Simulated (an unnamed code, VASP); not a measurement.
## One calculation of Si2Mo, two programs

POSCAR

```
Si2Mo
1.0
    4.5839769338      0.0000000000      0.0000000000
   -2.2919884669      3.9698404750      0.0000000000
    0.0000000000      0.0000000000      6.5768413688
Si Mo
6 3
Direct
    0.1638603719      0.8361396281      0.8333333333
    0.3277207439      0.1638603719      0.1666666667
    0.8361396281      0.6722792561      0.5000000000
    0.8361396281      0.1638603719      0.8333333333
    0.6722792561      0.8361396281      0.1666666667
    0.1638603719      0.3277207439      0.5000000000
    0.5000000000      0.0000000000      0.5000000000
    0.0000000000      0.5000000000      0.1666666667
    0.5000000000      0.5000000000      0.8333333333
```

INCAR.step1

```
PREC = Accurate
ENCUT = 520
ISMEAR = 0
SIGMA = 0.01
LREAL = False
LASPH = True
NELM = 60
NBANDS = 43
GGA = PE
ALGO = Normal
EDIFF = 1E-4
LWAVE = True
LCHARG = False
```

File INCAR.step2:

```
PREC = Accurate
ENCUT = 520
EDIFF = 1E-7
ISMEAR = 0
SIGMA = 0.01
LREAL = False
LASPH = True
NELM = 60
ALGO = Normal
ISIF = 2
LWAVE = False
LCHARG = False
METAGGA = R2SCAN
LMIXTAU = True
NBANDS = 43
ISTART = 1
```

The input KPOINTS:

```
Automatic mesh
0
Gamma
  12 12 6
```

Input for the unnamed code:

```yaml
crystal:
  lattice:
    - [4.5839769338, 0.0, 0.0]
    - [-2.2919884669, 3.969840475, 0.0]
    - [0.0, 0.0, 6.5768413688]
  atoms:
    - { symbol: Si, position: [0.1638603719, 0.8361396281, 0.8333333333] }
    - { symbol: Si, position: [0.3277207439, 0.1638603719, 0.1666666667] }
    - { symbol: Si, position: [0.8361396281, 0.6722792561, 0.5] }
    - { symbol: Si, position: [0.8361396281, 0.1638603719, 0.8333333333] }
    - { symbol: Si, position: [0.6722792561, 0.8361396281, 0.1666666667] }
    - { symbol: Si, position: [0.1638603719, 0.3277207439, 0.5] }
    - { symbol: Mo, position: [0.5, 0.0, 0.5] }
    - { symbol: Mo, position: [0.0, 0.5, 0.1666666667] }
    - { symbol: Mo, position: [0.5, 0.5, 0.8333333333] }
basis:
  ecutwfc: 500
kpoints:
  mp_grid: { grid: [12, 12, 6] }
  band_path:
    path:
      - [[0.0, 0.0, 0.0], [0.5, 0.0, 0.0], [0.33333333, 0.33333333, 0.0], [0.0, 0.0, 0.0], [0.0, 0.0, 0.5], [0.5, 0.0, 0.5], [0.33333333, 0.33333333, 0.5], [0.0, 0.0, 0.5]]
      - [[0.5, 0.0, 0.5], [0.5, 0.0, 0.0]]
      - [[0.33333333, 0.33333333, 0.5], [0.33333333, 0.33333333, 0.0]]
    npoints: 14
hamiltonian:
  xc: r2scan
scf:
  occupations: { method: gaussian, width: 0.01 }
  n_extra_bands: 22
output:
  forces: true
  stress: true
  eigenvalues: true
  populations: true
  dos: { projected: true, de: 0.02, nscf_kmesh: { grid: [18, 18, 9] } }
  bader: true
  write_density: true
  write_potential: true
  elf: true
  volumetric_format: npy
```

Alike in both runs: task single point; functional r2SCAN; k mesh 12 × 12 × 6; occupations gaussian, width 0.01 eV; no spin polarisation.

```csv
,VASP,unnamed code
version,VASP 6.6.1,unnamed code
potentials or method,"VASP PAW PBE potentials, release 64 (Si, Mo_sv)","scalar-relativistic, plane waves, PAW"
plane-wave cutoff (eV),520,500
valence electrons in the cell,66,66
```

```csv
,VASP,unnamed code,unnamed code less VASP
gap on the k mesh at the Fermi level (eV),0.15,0.16,+0.004
least direct gap on the mesh (eV),0.69,0.69,+0.001
pressure (GPa),0.4,0.0,-0.40
rms of the force components (eV/Å),0.004,0.000,-0.0034
```

VASP's potentials were made for PBE, not for r2SCAN. Atom by atom the forces differ by 0.003 eV/Å (rms over components). With one functional, cell and mesh, what is left measures potentials, basis and numerics.

Run times:

|  | unnamed code | VASP |
| --- | --- | --- |
| wall time | 254 s | not given |
| run on | 2 threads | 1 core |
| processor | Arm Neoverse V1 | Intel Xeon 8259CL |
| launch command | `dft run input.yaml --threads 2 --pin off --max-ram 5120MiB --backend cpu --events-out ev --progress --plain --runs-dir out` | `mpirun -np 1 vasp_std > vasp.out` |

Each time is that of a single run on a host shared with other jobs, which can slow it. A time includes anything else that the run computed. The unnamed code was a development build. These times show the scale of the cost.
